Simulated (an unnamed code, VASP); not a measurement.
## Te2Mo in VASP and in the unnamed code

Contents of POSCAR:

```
Te2Mo
1.0
    3.5613611594      0.0000000000      0.0000000000
   -1.7806805797      3.0842292361      0.0000000000
    0.0000000000      0.0000000000     31.5341825584
Mo Te
1 2
Direct
    0.3333333333      0.6666666667      0.2854045759
    0.6666666667      0.3333333333      0.3421377291
    0.6666666667      0.3333333333      0.2286714228
```

The input INCAR.step1:

```
SYSTEM = Te2Mo
PREC = Accurate
ENCUT = 520
EDIFF = 1E-5
ISMEAR = 0
SIGMA = 0.01
LREAL = .False.
LASPH = .True.
NELM = 60
ALGO = Normal
ISIF = 2
LWAVE = .True.
LCHARG = .False.
LDIPOL = .True.
IDIPOL = 3
DIPOL = 0.5 0.5 0.285
GGA = PE
NBANDS = 20
```

Contents of INCAR.step2:

```
SYSTEM = Te2Mo
PREC = Accurate
ENCUT = 520
EDIFF = 1E-7
ISMEAR = 0
SIGMA = 0.01
LREAL = .False.
LASPH = .True.
NELM = 60
ALGO = Normal
ISIF = 2
LWAVE = .False.
LCHARG = .False.
LDIPOL = .True.
IDIPOL = 3
DIPOL = 0.5 0.5 0.285
GGA = PE
LHFCALC = .True.
AEXX = 0.25
PRECFOCK = Normal
ISTART = 1
NBANDS = 20
```

File KPOINTS:

```
regular mesh
0
Gamma
  6 6 1
  0 0 0
```

Input for the unnamed code:

```yaml
crystal:
  lattice:
    - [3.5613611594, 0.0, 0.0]
    - [-1.7806805797, 3.0842292361, 0.0]
    - [0.0, 0.0, 31.5341825584]
  atoms:
    - { symbol: Mo, position: [0.3333333333, 0.6666666667, 0.2854045759] }
    - { symbol: Te, position: [0.6666666667, 0.3333333333, 0.3421377291] }
    - { symbol: Te, position: [0.6666666667, 0.3333333333, 0.2286714228] }
  periodic: [true, true, false]
kpoints:
  mp_grid: { grid: [6, 6, 1] }
  band_path:
    path: [[0.0, 0.0, 0.0], [0.5, 0.0, 0.0], [0.3333333333, 0.3333333333, 0.0]]
    npoints: 1
hamiltonian:
  xc: pbe0
scf:
  occupations: { method: fixed }
  n_extra_bands: 4
output:
  forces: true
  stress: true
  eigenvalues: true
```

Alike in both runs: task single point; functional PBE0; k mesh 6 × 6 × 1; no spin polarisation.

|  | VASP | unnamed code |
| --- | --- | --- |
| version | VASP 6.6.1 | unnamed code |
| potentials or method | VASP PAW PBE potentials, release 64 (Mo_sv, Te) | plane waves, PAW |
| plane-wave cutoff (eV) | 520 | 420 |
| occupations | gaussian, width 0.01 eV | fixed |
| valence electrons in the cell | 26 | 46 |

|  | VASP | unnamed code | unnamed code less VASP |
| --- | --- | --- | --- |
| gap on the k mesh at the Fermi level (eV) | 2.13 | 2.10 | -0.026 |
| rms of the force components (eV/Å) | 0.143 | 0.132 | -0.0110 |

Atom by atom the forces differ by 0.011 eV/Å (rms over components). VASP's potentials hold 26 valence electrons a cell and the unnamed code's 46, so a difference there can come from the potentials and not from the codes. The unnamed code's warnings: stress exchange threshold loose, stress scf threshold loose.

Neither program's run includes spin-orbit coupling.
